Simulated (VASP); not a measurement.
Write the native input for VASP 6.6.1 that does the following.

| Item | Value |
| --- | --- |
| Task | single point |
| Functional | PBE |
| Potentials or basis | VASP PAW PBE potentials, release 64 (Zn, O) |
| Cutoff | 600 eV |
| k mesh | 5 × 5 × 3 |
| Occupations | gaussian, width 0.01 eV |
| Spin | no spin polarisation |
| Dipole correction | no |
| Further INCAR settings | ALGO = Normal; EDIFF = 1e-06; NBANDS = 26 |

The structure of ZnO (zincite) lies in POSCAR:

```
ZnO
1.0
    3.2493080000      0.0000000000      0.0000000000
   -1.6246540000      2.8139832700      0.0000000000
    0.0000000000      0.0000000000      5.2057090000
Zn O
2 2
Direct
    0.3333333333      0.6666666667      0.5000000000
    0.6666666667      0.3333333333      0.0000000000
    0.6666666667      0.3333333333      0.3940100000
    0.3333333333      0.6666666667      0.8790100000
```

The input as run:

INCAR

```
SYSTEM = ZnO
PREC     = Accurate       ! precision mode
ENCUT    = 600            ! plane-wave cutoff, eV
EDIFF    = 1E-6           ! SCF threshold, eV
ISMEAR   = 0              ! smearing method
SIGMA    = 0.01           ! smearing width, eV
LREAL    = .FALSE.        ! projectors in reciprocal space
LASPH    = .TRUE.         ! aspherical terms in the spheres
NELM     = 120            ! most SCF steps
ALGO     = Normal         ! electronic algorithm
ISIF     = 2              ! what is computed and relaxed
LWAVE    = .FALSE.        ! write WAVECAR
LCHARG   = .FALSE.        ! write CHGCAR
GGA      = PE             ! functional
NBANDS   = 26             ! bands
GGA_COMPAT= .FALSE.
```

KPOINTS

```
Automatic mesh
0
G
  5 5 3
  0 0 0
```

Potentials or basis: VASP PAW PBE potentials, release 64 (Zn, O).

Run with:

```bash
$ cat potpaw_PBE.64/Zn/POTCAR potpaw_PBE.64/O/POTCAR > POTCAR
$ mpirun -np 1 vasp_std > vasp.out
```

It gave:

```json
{
  "Pressure": "5.9 GPa",
  "Largest force": "0.737 eV/Å",
  "Band gap on the k mesh": "0.77 eV, direct"
}
```

Caveat: the k points lie up to 0.45 Å⁻¹ apart.

It took 15 s on 1 thread of Intel(R) Xeon(R) Platinum 8488C (Sapphire Rapids) (shared host), peak memory 0.17 GiB.
